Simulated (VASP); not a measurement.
# WC (I4/mmm) in VASP: single point with PBEsol

Aim: the single point of WC with PBEsol.

Program: VASP 6.6.1. These are calculated values, not measurements. Logs are shortened: lines on timing, memory, paths and dates and some standing lists are left out, and cuts for length are marked.

**1. The cell of the first run**

Symmetry: I4/mmm, No. 139, tetragonal system. The conventional cell has a = 3.051 Å, b = 3.051 Å, c = 4.530 Å, α = 90.00°, β = 90.00°, γ = 90.00°. W (site symmetry 4/mmm) has 6 C at 2.16 to 2.27 Å within 2.9 Å. Within 2.9 Å of C (site symmetry 4/mmm) lie 6 W at 2.16 to 2.27 Å.

**2. Single point, PBEsol**

INCAR reads:

```
PREC = Accurate ; ENCUT = 1300
EDIFF = 1E-6 ; ISMEAR = 0
SIGMA = 0.15 ; LREAL = False
LASPH = True ; NELM = 120
ALGO = Normal ; ISIF = 2
LWAVE = False ; LCHARG = False
GGA = PS ; NBANDS = 16
GGA_COMPAT = False
```

KPOINTS reads:

```
regular mesh
0
Gamma
  20 20 20
```

POSCAR reads:

```
WC
1.0
    0.0000000000      2.1573119436      2.2651775408
    2.1573119436      0.0000000000      2.2651775408
    2.1573119436      2.1573119436      0.0000000000
W C
1 1
Direct
    0.0000000000      0.0000000000      0.0000000000
    0.5000000000      0.5000000000      0.5000000000
```

Potentials or basis: VASP PAW PBE potentials, release 64 (W_sv, C_h).

Started as:

```sh
cat potpaw_PBE.64/W_sv/POTCAR potpaw_PBE.64/C_h/POTCAR > POTCAR
mpirun -np 1 vasp_std > vasp.out
```

OUTCAR:

```text
PREC = Accurate
   ENCUT = 1300
   EDIFF = 1E-6
   ISMEAR = 0
   LREAL = False
   LASPH = True
   NELM = 120
   ISIF = 2
   GGA = PS

 ion  position               nearest neighbor table
   1  0.000  0.000  0.000-   2 2.16   2 2.16   2 2.16   2 2.16   2 2.27   2 2.27
   2  0.500  0.500  0.500-   1 2.16   1 2.16   1 2.16   1 2.16   1 2.27   1 2.27

  LATTYP: Found a body centered tetragonal cell.
 ALAT       =     3.0508998089
 C/A-ratio  =     1.4849242405

  Lattice vectors:

 A1 = (  -2.1573119436,   0.0000000000,   2.2651775408)
 A2 = (   2.1573119436,   0.0000000000,   2.2651775408)
 A3 = (   0.0000000000,   2.1573119436,  -2.2651775408)

Analysis of symmetry for initial positions (statically):
=====================================================================
 Subroutine PRICEL returns:
 Original cell was already a primitive cell.

 Routine SETGRP: Setting up the symmetry group for a
 body centered tetragonal supercell.

 Subroutine GETGRP returns: Found 16 space group operations
 (whereof 16 operations were pure point group operations)
 out of a pool of 16 trial point group operations.

The static configuration has the point symmetry D_4h.

Analysis of symmetry for dynamics (positions and initial velocities):
=====================================================================
 Subroutine PRICEL returns:
 Original cell was already a primitive cell.

 Routine SETGRP: Setting up the symmetry group for a
 body centered tetragonal supercell.

 Subroutine GETGRP returns: Found 16 space group operations
 (whereof 16 operations were pure point group operations)
 out of a pool of 16 trial point group operations.

The dynamic configuration has the point symmetry D_4h.

 Subroutine INISYM returns: Found 16 space group operations
 (whereof 16 operations are pure point group operations),
 and found     1 'primitive' translations

----------------------------------------------------------------------------------------

                                     Primitive cell

  volume of cell :      21.0842

  direct lattice vectors                    reciprocal lattice vectors
     0.000000000  2.157311944  2.265177541    -0.231769912  0.231769912  0.220733250
     2.157311944  0.000000000  2.265177541     0.231769912 -0.231769912  0.220733250
     2.157311944  2.157311944  0.000000000     0.231769912  0.231769912 -0.220733250

  length of vectors
     3.128102318  3.128102318  3.050899809     0.395168005  0.395168005  0.395168005

  position of ions in fractional coordinates (direct lattice)
     0.000000000  0.000000000  0.000000000
     0.500000000  0.500000000  0.500000000

  ion indices of the primitive-cell ions
   primitive index   ion index
                 1           1
                 2           2

----------------------------------------------------------------------------------------

 KPOINTS: regular mesh

Automatic generation of k-mesh.
 Grid dimensions read from file:
 generate k-points for:   20   20   20

 Generating k-lattice:

  Cartesian coordinates                     Fractional coordinates (reciprocal lattice)
    -0.011588496  0.011588496  0.011036662     0.050000000 -0.000000000  0.000000000
     0.011588496 -0.011588496  0.011036662    -0.000000000  0.050000000  0.000000000
     0.011588496  0.011588496 -0.011036662     0.000000000  0.000000000  0.050000000

  Length of vectors
     0.019758400  0.019758400  0.019758400

  Shift w.r.t. Gamma in fractional coordinates (k-lattice)
     0.000000000  0.000000000  0.000000000

 Subroutine IBZKPT returns following result:
 ===========================================

 Found    641 irreducible k-points:

 Following reciprocal coordinates:
            Coordinates               Weight
  0.000000  0.000000  0.000000      1.000000
  0.050000 -0.000000  0.000000      8.000000
  0.100000  0.000000  0.000000      8.000000
  0.150000 -0.000000  0.000000      8.000000
  0.200000  0.000000  0.000000      8.000000
  0.250000  0.000000  0.000000      8.000000
[... 16 lines left out ...]
 -0.400000  0.050000  0.000000      8.000000
 -0.350000  0.050000  0.000000      8.000000
 [... further k-points ...]
   k-points           NKPTS =    641   k-points in BZ     NKDIM =    641   number of bands    NBANDS=     16
   number of dos      NEDOS =    301   number of ions     NIONS =      2
   total plane-waves  NPLWV =  57600
   dimension x,y,z NGX =    40 NGY =   40 NGZ =   36
   dimension x,y,z NGXF=    80 NGYF=   80 NGZF=   72
   ions per type =               1   1
   NGX,Y,Z   is equivalent  to a cutoff of  21.26, 21.26, 19.62 a.u.
   NGXF,Y,Z  is equivalent  to a cutoff of  42.52, 42.52, 39.23 a.u.
 SYSTEM =  unknown system
   PREC   = accura    normal or accurate (medium, high low for compatibility)
   ISTART =      0    job   : 0-new  1-cont  2-samecut
   ICHARG =      2    charge: 1-file 2-atom 10-const
   ISPIN  =      1    spin polarized calculation?
   LNONCOLLINEAR =      F non collinear calculations
   LSORBIT =      F    spin-orbit coupling
   LASPH  =      T    aspherical Exc in radial PAW
   ENCUT  = 1300.0 eV  95.55 Ry    9.77 a.u.   9.20  9.20  8.97*2*pi/ulx,y,z
   NELM   =    120;   NELMIN=  2; NELMDL= -5     # of ELM steps
   EDIFF  = 0.1E-05   stopping-criterion for ELM
   LREAL  =      F    real-space projection
   EDIFFG = 0.1E-04   stopping-criterion for IOM
   NSW    =      0    number of steps for IOM
   IBRION =     -1    ionic relax: 0-MD 1-quasi-New 2-CG
   NFREE  =      0    steps in history (QN), initial steepest desc. (CG)
   ISIF   =      2    stress and relaxation
   ISYM   =      2    0-nonsym 1-usesym 2-fastsym
   POTIM  = 0.5000    time-step for ionic-motion
   TEBEG  =    0.0;   TEEND  =   0.0 temperature during run
   PSTRESS=    0.0 pullay stress
   NELECT =      18.0000    total number of electrons
   NUPDOWN=      -1.0000    fix difference up-down
   EMIN   =  10.00;   EMAX   =-10.00  energy-range for DOS
   EFERMI =   0.00;   METHOD = LEGACY
   ISMEAR =     0;   SIGMA  =   0.15  broadening in eV -4-tet -1-fermi 0-gaus
   EFERMI_NEDOS =   21; number of points for ismear=-14 and -15
   IALGO  =     38    algorithm
   IMIX   =      4    mixing-type and parameters
     AMIX     =   0.40;   BMIX     =  1.00
     AMIX_MAG =   1.60;   BMIX_MAG =  1.00
  volume/ion in A,a.u.               =      10.54        71.14
  Fermi-wavevector in a.u.,A,eV,Ry     =   1.553029  2.934800 32.815887  2.411900
  Thomas-Fermi vector in A             =   2.657319
   LORBIT       =      0    0 simple, 1 ext, 2 COOP (PROOUT), +10 PAW based schemes
   GGA     = PS    functional components
   LHFCALC =     F    Hartree Fock is set to
   AEXX    =    0.0000 exact exchange contribution
   IVDW    =     0    specifies the selected vdW correction
   LEPSILON=     F    determine dielectric tensor
   LRPA    =     F    only Hartree local field effects (RPA)
 non-spin polarized calculation
 Gauss-broadening in eV      SIGMA  =   0.15
  energy-cutoff  :     1300.00
  volume of cell :       21.08
 maximum number of plane-waves:      2286
 NGX is ok and might be reduce to    40

 number of electron      18.0000000 magnetization

 Free energy of the ion-electron system (eV)
  ---------------------------------------------------
  ext. energy  EPLUGINS =         0.00000000
  ---------------------------------------------------
  free energy    TOTEN  =       -22.94169420 eV

  energy without entropy =      -22.92992492  energy(sigma->0) =      -22.93580956

 E-fermi :  12.5565     XC(G=0): -13.8762

 val. band max:       12.5538424416   @ k =  -0.3500   0.1500   0.3000
 cond. band min:      12.5582556152   @ k =   0.3000   0.0000   0.2500
 fundamental gap:      0.0044131736
 Fermi energy:        12.5564736013

 k-point     1 :       0.0000    0.0000    0.0000
  band No.  band energies     occupation
      1     -62.7850      2.00000
      2     -26.7853      2.00000
      3     -26.7853      2.00000
      4     -26.7846      2.00000
      5      -3.2093      2.00000
      6       9.4194      2.00000
[... 8 lines left out ...]
     15      22.2337      0.00000
     16      35.4104      0.00000

 k-point     2 :       0.0500   -0.0000    0.0000
  band No.  band energies     occupation
      1     -62.7840      2.00000
      2     -26.8004      2.00000
      3     -26.7870      2.00000
      4     -26.7864      2.00000
      5      -3.1382      2.00000
      6       9.3163      2.00000
[... 8 lines left out ...]
     15      22.4025      0.00000
     16      34.4766      0.00000

 k-point     3 :       0.1000    0.0000    0.0000
  band No.  band energies     occupation
      1     -62.7814      2.00000
      2     -26.8444      2.00000
      3     -26.7933      2.00000
      4     -26.7894      2.00000
      5      -2.9281      2.00000
      6       8.8559      2.00000
[... 8 lines left out ...]
     15      22.8812      0.00000
     16      32.8481      0.00000

 k-point     4 :       0.1500   -0.0000    0.0000
  band No.  band energies     occupation
      1     -62.7772      2.00000
      2     -26.9123      2.00000
      3     -26.8030      2.00000
      4     -26.7940      2.00000
      5      -2.5883      2.00000
      6       8.0954      2.00000
[... 8 lines left out ...]
     15      23.5755      0.00000
     16      31.2266      0.00000

 k-point     5 :       0.2000    0.0000    0.0000
  band No.  band energies     occupation
      1     -62.7720      2.00000
      2     -26.9969      2.00000
      3     -26.8153      2.00000
      4     -26.7998      2.00000
      5      -2.1332      2.00000
      6       7.2406      2.00000
[... 8 lines left out ...]
     15      24.2899      0.00000
     16      29.9642      0.00000

 k-point     6 :       0.2500    0.0000    0.0000
  band No.  band energies     occupation
      1     -62.7663      2.00000
      2     -27.0892      2.00000
      3     -26.8288      2.00000
      4     -26.8063      2.00000
      5      -1.5815      2.00000
      6       6.3682      2.00000
[... 8 lines left out ...]
     15      24.7639      0.00000
     16      29.1968      0.00000

 k-point     7 :       0.3000   -0.0000    0.0000
  band No.  band energies     occupation
      1     -62.7605      2.00000
      2     -27.1802      2.00000
      3     -26.8424      2.00000
      4     -26.8127      2.00000
      5      -0.9548      2.00000
      6       5.5053      2.00000
[... 8 lines left out ...]
     15      25.0695      0.00000
     16      27.9005      0.00000

 k-point     8 :       0.3500    0.0000    0.0000
  band No.  band energies     occupation
      1     -62.7553      2.00000
      2     -27.2611      2.00000
      3     -26.8545      2.00000
      4     -26.8185      2.00000
      5      -0.2768      2.00000
      6       4.6666      2.00000
[... 8 lines left out ...]
     15      25.4456      0.00000
     16      26.5560      0.00000

 k-point     9 :       0.4000   -0.0000    0.0000
  band No.  band energies     occupation
      1     -62.7512      2.00000
      2     -27.3246      2.00000
      3     -26.8641      2.00000
      4     -26.8231      2.00000
      5       0.4236      2.00000
      6       3.8667      2.00000
[... 8 lines left out ...]
     15      25.0991      0.00000
     16      25.8386      0.00000
[... 172 lines left out ...]
 k-point    19 :       0.4000    0.0500    0.0000
  band No.  band energies     occupation
      1     -62.7523      2.00000
      2     -27.2960      2.00000
      3     -26.8655      2.00000
      4     -26.8306      2.00000
      5       0.1343      2.00000
      6       4.1671      2.00000
[... 8 lines left out ...]
     15      25.2562      0.00000
     16      26.1399      0.00000

 k-point    20 :       0.4500    0.0500    0.0000
  band No.  band energies     occupation
      1     -62.7490      2.00000
      2     -27.3460      2.00000
      3     -26.8751      2.00000
      4     -26.8316      2.00000
      5       0.8049      2.00000
      6       3.4485      2.00000
[... 8 lines left out ...]
     15      24.6242      0.00000
     16      25.3751      0.00000

 k-point    21 :       0.5000    0.0500    0.0000
  band No.  band energies     occupation
      1     -62.7474      2.00000
      2     -27.3713      2.00000
      3     -26.8809      2.00000
      4     -26.8304      2.00000
      5       1.3315      2.00000
      6       2.9058      2.00000
[... 8 lines left out ...]
     15      24.1524      0.00000
     16      24.9568      0.00000

 k-point    22 :      -0.4500    0.0500    0.0000
  band No.  band energies     occupation
      1     -62.7476      2.00000
      2     -27.3696      2.00000
      3     -26.8822      2.00000
      4     -26.8271      2.00000
      5       1.2792      2.00000
      6       2.9694      2.00000
[... 8 lines left out ...]
     15      24.2057      0.00000
     16      25.0266      0.00000

 k-point    23 :      -0.4000    0.0500    0.0000
  band No.  band energies     occupation
      1     -62.7495      2.00000
      2     -27.3412      2.00000
      3     -26.8791      2.00000
      4     -26.8219      2.00000
      5       0.7141      2.00000
      6       3.5759      2.00000
[... 8 lines left out ...]
     15      24.7134      0.00000
     16      25.6935      0.00000

 k-point    24 :      -0.3500    0.0500    0.0000
  band No.  band energies     occupation
      1     -62.7530      2.00000
      2     -27.2885      2.00000
      3     -26.8717      2.00000
      4     -26.8154      2.00000
      5       0.0364      2.00000
      6       4.3348      2.00000
[... 8 lines left out ...]
     15      25.4037      0.00000
     16      26.1043      0.00000

 [... further k-points ...]
[... 5 lines left out ...]
  --------------------------------------------------------------------------------------
  -------------------------------------------------------------------------------------
  Total        0.0655024      0.0655024     -3.0294657      0.0000000      0.0000000      0.0000000
  in kB        4.9774838      4.9774838   -230.2069747      0.0000000      0.0000000      0.0000000
  external PRESSURE =     -73.4173357 kB  Pullay stress =       0.0000000 kB

 VOLUME and BASIS-vectors are now :
 -----------------------------------------------------------------------------
  energy-cutoff  :     1300.00
  volume of cell :       21.08
      direct lattice vectors                 reciprocal lattice vectors
     0.000000000  2.157311944  2.265177541    -0.231769912  0.231769912  0.220733250
     2.157311944  0.000000000  2.265177541     0.231769912 -0.231769912  0.220733250
     2.157311944  2.157311944  0.000000000     0.231769912  0.231769912 -0.220733250

 POSITION                                       TOTAL-FORCE (eV/Angst)
 -----------------------------------------------------------------------------------
      0.00000      0.00000      0.00000        -0.000000      0.000000      0.000000
      2.15731      2.15731      2.26518         0.000000      0.000000     -0.000000
 -----------------------------------------------------------------------------------
    total drift:                                0.000000     -0.000000     -0.000000

  FREE ENERGIE OF THE ION-ELECTRON SYSTEM (eV)
  ---------------------------------------------------
  free  energy   TOTEN  =       -22.9416941953 eV

  energy  without entropy=      -22.9299249205  energy(sigma->0) =      -22.93580956
```

Run time: 19 min. Hardware: 1 thread of AMD EPYC 7R43 (Zen 3), shared host; peak memory 0.88 GiB.

Results:

* Free energy: -22.9417 eV
* Pressure: -7.3 GPa
* Band gap on the k mesh: zero (bands 9 and 10 overlap by 2.95 eV)

Stress tensor (GPa, compression positive):
```
  0.50   0.00   0.00
  0.00   0.50   0.00
  0.00   0.00 -23.02
```

Levels at points of the mesh, in eV from the Fermi level:
```
           k point  band 5  band 6  band 7  band 8  band 9  band 10  band 11  band 12  band 13  band 14
(0.00, 0.00, 0.00)  -15.77   -3.14   -2.52   -2.52   -1.34    -1.14    -0.94    -0.94    -0.67     6.70
(0.50, 0.00, 0.00)  -11.10   -9.79   -6.63   -6.54    0.91     1.26     2.40     4.89     8.13     9.45
(0.50, 0.50, 0.00)  -13.60   -5.91   -5.76   -2.24   -2.24     0.82     2.28     2.28     4.94     7.66
(0.50, 0.00, 0.50)  -13.50   -5.76   -5.37   -2.60   -2.51     0.83     1.99     2.58     5.71     7.31
```

Caveat: the stress differs along the axes, from -23 to 0 GPa; the PAW data sets were made with another functional, which shifts forces and pressure a little; spin-orbit coupling is left out, which moves the levels of the heavy elements.
